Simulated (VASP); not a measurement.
A run of VASP 6.6.1:

The input INCAR:

```
PREC = Accurate ; ENCUT = 880
EDIFF = 1E-6 ; ISMEAR = -1
SIGMA = 0.05 ; LREAL = False
LASPH = True ; NELM = 120
ALGO = Normal ; ISIF = 2
LWAVE = False ; LCHARG = True
GGA = PS ; LELF = True
LVHAR = True ; NBANDS = 14
GGA_COMPAT = False
```

File KPOINTS:

```
regular mesh
0
Gamma
  14 14 14
```

POSCAR

```
LiMg
1.0
    1.2858605940      0.7423919601      3.6712584209
   -1.2858605940      0.7423919601      3.6712584209
    0.0000000000     -1.4847839202      3.6712584209
Li Mg
1 1
Direct
    0.0000000000      0.0000000000      0.0000000000
    0.5000000000      0.5000000000      0.5000000000
```

Potentials or basis: VASP PAW PBE potentials, release 64 (Li_sv, Mg_sv).

Command:

```bash
$ cat potpaw_PBE.64/Li_sv/POTCAR potpaw_PBE.64/Mg_sv/POTCAR > POTCAR
$ mpirun -np 1 vasp_std > vasp.out
```

Hardware: 1 thread of Intel(R) Xeon(R) Platinum 8175M CPU @ 2.50GHz (Skylake/Cascade Lake), on a shared host.

Question: Estimate the wall time of this run.

Answer: Run time: 5 min on 1 thread of Intel(R) Xeon(R) Platinum 8175M CPU @ 2.50GHz (Skylake/Cascade Lake) (shared host), peak memory 0.34 GiB. Counts: scf iterations 12, k points 288.
